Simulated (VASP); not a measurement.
**Co: single point with PBE**

Crystal: Co.

```
Co
1.0
     0.00000    3.13838    3.22343
     3.13838    0.00000    3.22343
     3.13838    3.13838    0.00000
Co
6
Direct
  0.25000 0.25000 0.25000
  0.00000 0.00000 0.00000
  0.62500 0.62500 0.12500
  0.62500 0.12500 0.62500
  0.12500 0.62500 0.62500
  0.62500 0.62500 0.62500
```

* Program: VASP 6.6.1
* Task: single point
* Functional: PBE
* Potentials or basis: VASP PAW PBE potentials, release 64 (Co)
* Cutoff: 520 eV
* k mesh: 12 × 12 × 12
* Occupations: gaussian, width 0.15 eV
* Spin: collinear spin, ferromagnetic start
* Starting moments: [2.05, 2.05, 1.96, 1.96, 1.96, 1.96] μB
* Dipole correction: no
* Further INCAR settings: ALGO = Normal; EDIFF = 1e-07; NBANDS = 40

| Quantity | Value |
| --- | --- |
| Pressure | 18.0 GPa |
| Net moment | 9.88 μB per cell |
| Site moments | Co +1.72, +1.62 (each value once) μB |
| Valence electrons inside the program's atomic spheres | Co 8.08, 8.55 (each value once) |

Stress tensor (GPa, compression positive):
```
19.57  0.00  0.00
 0.00 19.57  0.00
 0.00  0.00 14.93
```

Levels at points of the mesh, in eV from the Fermi level:
Spin up:
```tsv
k point	band 29	band 30	band 31	band 32	band 33	band 34	band 35	band 36
(0.00, 0.00, 0.00)	-0.14	-0.08	-0.08	1.31	2.87	2.87	2.96	6.70
(0.50, 0.00, 0.00)	-1.25	-0.99	-0.92	-0.10	2.03	2.41	2.53	5.51
(0.50, 0.50, 0.00)	-1.35	-1.35	-1.24	-1.24	1.51	1.51	2.36	2.36
(0.50, 0.00, 0.50)	-1.30	-1.30	-1.27	-1.27	1.36	1.36	2.18	2.18
```
Spin down:
```csv
k point,band 18,band 19,band 20,band 21,band 22,band 23,band 24,band 25,band 26,band 27
"(0.00, 0.00, 0.00)",-0.94,-0.58,-0.57,0.13,0.13,0.19,0.59,0.65,0.65,0.90
"(0.50, 0.00, 0.00)",-0.72,-0.64,-0.63,-0.35,-0.32,-0.24,0.07,0.14,0.29,0.35
"(0.50, 0.50, 0.00)",-1.59,-0.51,-0.51,-0.16,-0.16,-0.05,-0.05,0.41,0.41,0.45
"(0.50, 0.00, 0.50)",-1.54,-0.51,-0.51,-0.24,-0.24,-0.13,-0.13,0.40,0.40,0.43
```

It took 6.2 min on 4 MPI ranks on Intel(R) Xeon(R) Platinum 8259CL CPU @ 2.50GHz (Skylake/Cascade Lake), on a shared host, peak memory 0.63 GiB a rank.

Caveat: the cell stands under pressure.
